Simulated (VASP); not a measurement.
# SnO in VASP: single point with PBE+D3(BJ)

Aim: the single point of SnO with PBE+D3(BJ).

All numbers are computed with VASP 6.6.1; they aren't measurements. Logs are shortened: lines on timing, memory, paths and dates and some standing lists are left out, and cuts for length are marked.

### 1 The cell of the first run

The cell holds a slab with vacuum, 8 atoms: a = 3.820 Å, b = 3.820 Å, c = 22.226 Å, α = 90.00°, β = 90.00°, γ = 90.00°.

### 2 Single point, PBE+D3(BJ) (layers slid over each other, then relaxed in part)

Contents of INCAR:

```
  PREC = Accurate
  ENCUT = 520
  EDIFF = 1E-6
  ISMEAR = 0
  SIGMA = 0.05
  LREAL = F
  LASPH = T
  NELM = 120
  ALGO = Normal
  ISIF = 2
  LWAVE = F
  LCHARG = F
  LDIPOL = T
  IDIPOL = 3
  DIPOL = 0.5 0.5 0.390
  GGA = PE
  IVDW = 12
  NBANDS = 50
  GGA_COMPAT = F
  NELMDL = -8
```

Contents of KPOINTS:

```
Automatic mesh
0
Gamma
  7 7 1
```

Contents of POSCAR:

```
SnO
1.0
    3.8201708766      0.0000000000      0.0000000000
    0.0000000000      3.8201708766      0.0000000000
    0.0000000000      0.0000000000     22.2260720666
Sn O
4 4
Direct
    0.5000000000      0.0000000000      0.2024649244
    0.0000000000      0.5000000000      0.3085995853
    0.0000000000      1.0000000000      0.4715458444
   -0.5000000000      1.5000000000      0.5776809925
    0.0000000000      0.0000000000      0.2555463957
    0.5000000000      0.5000000000      0.2555901386
   -0.5000000000      1.0000000000      0.5245565437
    0.0000000000      1.5000000000      0.5246001543
```

Potentials or basis: VASP PAW PBE potentials, release 64 (Sn_d, O).

Run with:

```
cat potpaw_PBE.64/Sn_d/POTCAR potpaw_PBE.64/O/POTCAR > POTCAR
mpirun -np 1 vasp_std > vasp.out
```

OUTCAR:

```text
PREC = Accurate
   ENCUT = 520
   EDIFF = 1E-6
   ISMEAR = 0
   LREAL = F
   LASPH = T
   NELM = 120
   ISIF = 2
   GGA = PE
   IVDW = 12
   NELMDL = -8
 IVDW          = 12

 ion  position               nearest neighbor table
   1  0.500  0.000  0.202-   5 2.25   5 2.25   6 2.25   6 2.25   2 3.59   2 3.59   2 3.59   2 3.59

   2  0.000  0.500  0.309-   6 2.24   6 2.24   5 2.24   5 2.24   1 3.59   1 3.59   1 3.59   1 3.59

   3  0.000  0.000  0.472-   7 2.24   7 2.24   8 2.24   8 2.24   4 3.59   4 3.59   4 3.59   4 3.59

   4  0.500  0.500  0.578-   8 2.25   8 2.25   7 2.25   7 2.25   3 3.59   3 3.59   3 3.59   3 3.59

   5  0.000  0.000  0.256-   2 2.24   2 2.24   1 2.25   1 2.25
   6  0.500  0.500  0.256-   2 2.24   2 2.24   1 2.25   1 2.25
   7  0.500  0.000  0.525-   3 2.24   3 2.24   4 2.25   4 2.25
   8  0.000  0.500  0.525-   3 2.24   3 2.24   4 2.25   4 2.25

  LATTYP: Found a simple tetragonal cell.
 ALAT       =     3.8201708766
 C/A-ratio  =     5.8180832179

  Lattice vectors:

 A1 = (   3.8201708766,   0.0000000000,   0.0000000000)
 A2 = (   0.0000000000,   3.8201708766,   0.0000000000)
 A3 = (   0.0000000000,   0.0000000000,  22.2260720666)

Analysis of symmetry for initial positions (statically):
=====================================================================
 Subroutine PRICEL returns:
 Original cell was already a primitive cell.

 Routine SETGRP: Setting up the symmetry group for a
 simple tetragonal supercell.

 Subroutine GETGRP returns: Found  8 space group operations
 (whereof  4 operations were pure point group operations)
 out of a pool of 16 trial point group operations.

The static configuration has the point symmetry C_2v.
 The point group associated with its full space group is D_2h.

Analysis of symmetry for dynamics (positions and initial velocities):
=====================================================================
 Subroutine PRICEL returns:
 Original cell was already a primitive cell.

 Routine SETGRP: Setting up the symmetry group for a
 simple tetragonal supercell.

 Subroutine GETGRP returns: Found  8 space group operations
 (whereof  4 operations were pure point group operations)
 out of a pool of 16 trial point group operations.

The dynamic configuration has the point symmetry C_2v.
 The point group associated with its full space group is D_2h.
[... 110 lines left out ...]
   POTIM  = 0.5000    time-step for ionic-motion
   TEBEG  =    0.0;   TEEND  =   0.0 temperature during run
   PSTRESS=    0.0 pullay stress
   NELECT =      80.0000    total number of electrons
   NUPDOWN=      -1.0000    fix difference up-down
   EMIN   =  10.00;   EMAX   =-10.00  energy-range for DOS
   EFERMI =   0.00;   METHOD = LEGACY
   ISMEAR =     0;   SIGMA  =   0.05  broadening in eV -4-tet -1-fermi 0-gaus
   EFERMI_NEDOS =   21; number of points for ismear=-14 and -15
   IALGO  =     38    algorithm
   IMIX   =      4    mixing-type and parameters
     AMIX     =   0.40;   BMIX     =  1.00
     AMIX_MAG =   1.60;   BMIX_MAG =  1.00
  volume/ion in A,a.u.               =      40.55       273.61
  Fermi-wavevector in a.u.,A,eV,Ry     =   1.026665  1.940115 14.341097  1.054041
  Thomas-Fermi vector in A             =   2.160570
   LORBIT       =      0    0 simple, 1 ext, 2 COOP (PROOUT), +10 PAW based schemes
   GGA     = PE    functional components
   LHFCALC =     F    Hartree Fock is set to
   AEXX    =    0.0000 exact exchange contribution
   IVDW    =    12    specifies the selected vdW correction
   LEPSILON=     F    determine dielectric tensor
   LRPA    =     F    only Hartree local field effects (RPA)
 non-spin polarized calculation
 Gauss-broadening in eV      SIGMA  =   0.05
  energy-cutoff  :      520.00
  volume of cell :      324.36
 maximum number of plane-waves:      8769
   NGX = 15   NGY = 15   NGZ = 83

 dipolmoment           0.000000      0.000000      0.000027 electrons x Angstroem

 number of electron      79.9999970 magnetization

 dipolmoment           0.000000      0.000000     -0.000354 electrons x Angstroem

 Free energy of the ion-electron system (eV)
  ---------------------------------------------------
  ext. energy  EPLUGINS =         0.00000000
  ---------------------------------------------------
  free energy    TOTEN  =       -45.14476574 eV

  energy without entropy =      -45.14476574  energy(sigma->0) =      -45.14476574

 E-fermi :   0.2990     XC(G=0):  -5.2443

 val. band max:        0.0252268300   @ k =   0.2857   0.0000   0.0000
 cond. band min:       1.9724423350   @ k =   0.4286   0.0000   0.0000
 fundamental gap:      1.9472155050
 Fermi energy:         0.2990106687

 k-point     1 :       0.0000    0.0000    0.0000
  band No.  band energies     occupation
      1     -21.0574      2.00000
      2     -21.0554      2.00000
      3     -20.6931      2.00000
      4     -20.6912      2.00000
      5     -20.6576      2.00000
      6     -20.6572      2.00000
[... 837 lines left out ...]
     49       6.4395      0.00000
     50       6.4484      0.00000

------------------------ aborting loop because EDIFF is reached ----------------------------------------

 vacuum level on the upper side and lower side of the slab       (xc-potential included)        -0.124        -0.119

 Edisp (eV)   -1.29342

 E8    (eV) :    -0.5722

  FORCE on cell =-STRESS in cart. coord.  units (eV):
  Direction    XX          YY          ZZ          XY          YZ          ZX
  --------------------------------------------------------------------------------------
  -------------------------------------------------------------------------------------
  Total       0.38342     0.66253     0.28914     0.00000     0.00000     0.00000
  in kB       1.89389     3.27254     1.42820     0.00000     0.00000     0.00000
  external pressure =        2.20 kB  Pullay stress =        0.00 kB

 VOLUME and BASIS-vectors are now :
 -----------------------------------------------------------------------------
  energy-cutoff  :      520.00
  volume of cell :      324.36
      direct lattice vectors                 reciprocal lattice vectors
     3.820170877  0.000000000  0.000000000     0.261768395  0.000000000  0.000000000
     0.000000000  3.820170877  0.000000000     0.000000000  0.261768395  0.000000000
     0.000000000  0.000000000 22.226072067     0.000000000  0.000000000  0.044992205

 POSITION                                       TOTAL-FORCE (eV/Angst)
 -----------------------------------------------------------------------------------
      1.91009      0.00000      4.50000         0.000000      0.000000     -0.097335
      0.00000      1.91009      6.85896         0.000000      0.000000      0.096841
      0.00000      0.00000     10.48061         0.000000      0.000000     -0.096841
      1.91009      1.91009     12.83958         0.000000      0.000000      0.097335
      0.00000      0.00000      5.67979         0.000000      0.000000      0.000891
      1.91009      1.91009      5.68076         0.000000      0.000000      0.001900
      1.91009      0.00000     11.65883         0.000000      0.000000     -0.001900
      0.00000      1.91009     11.65980         0.000000      0.000000     -0.000891
 -----------------------------------------------------------------------------------
    total drift:                                0.000000      0.000000     -0.111904

  FREE ENERGIE OF THE ION-ELECTRON SYSTEM (eV)
  ---------------------------------------------------
  free  energy   TOTEN  =       -46.4381823630 eV

  energy  without entropy=      -46.4381823630  energy(sigma->0) =      -46.43818236

 vacuum level on the upper side and lower side of the slab         4.826         4.831
```

OSZICAR:

```text
N       E                     dE             d eps       ncg     rms          rms(c)
DAV:   1     0.958227159380E+03    0.95823E+03   -0.38031E+04  1680   0.181E+03
DAV:   2     0.141464163596E+03   -0.81676E+03   -0.78983E+03  1776   0.502E+02
DAV:   3    -0.378335003642E+02   -0.17930E+03   -0.17285E+03  2004   0.221E+02
[... 18 lines left out ...]
DAV:  22    -0.451447526940E+02   -0.53274E-04   -0.20385E-06  1226   0.108E-02    0.169E-03
DAV:  23    -0.451447586008E+02   -0.59068E-05   -0.48324E-07  1206   0.678E-03    0.169E-03
DAV:  24    -0.451447626334E+02   -0.40325E-05   -0.23917E-07  1124   0.410E-03    0.130E-03
DAV:  25    -0.451447652025E+02   -0.25691E-05   -0.13576E-07  1106   0.240E-03    0.542E-04
DAV:  26    -0.451447657417E+02   -0.53923E-06   -0.12465E-07  1118   0.201E-03
   1 F= -.46438182E+02 E0= -.46438182E+02  d E =-.109844E-15
```

stdout:

```text
POSCAR found type information on POSCAR SnO
 POSCAR found :  2 types and       8 ions
 scaLAPACK will be used
 LDA part: xc-table for (Slater+PW92), standard interpolation
 POSCAR, INCAR and KPOINTS ok, starting setup
 FFT: planning ... GRIDC
 FFT: planning ... GRID_SOFT
 FFT: planning ... GRID
 WAVECAR not read
 entering main loop
```

Wall time 10 min (1 thread of Oxide Virtual Turin-like, shared host); peak memory 0.42 GiB.

Results:

```
Free energy                : -46.4382 eV
Largest force              : 0.097 eV/Å
Band gap on the k mesh     : 1.95 eV (least direct gap 2.13 eV)
Dispersion energy per atom : -0.162 eV
```

Forces in eV/Å, atoms in the order of the input:
```
Sn   0.000  0.000 -0.097
Sn   0.000  0.000  0.097
Sn   0.000  0.000 -0.097
Sn   0.000  0.000  0.097
O    0.000  0.000  0.001
O    0.000  0.000  0.002
O    0.000  0.000 -0.002
O    0.000  0.000 -0.001
```

Caveat: the cell differs from its parent crystal (layers slid over each other, then relaxed in part); spin-orbit coupling is left out, which moves the levels of the heavy elements.
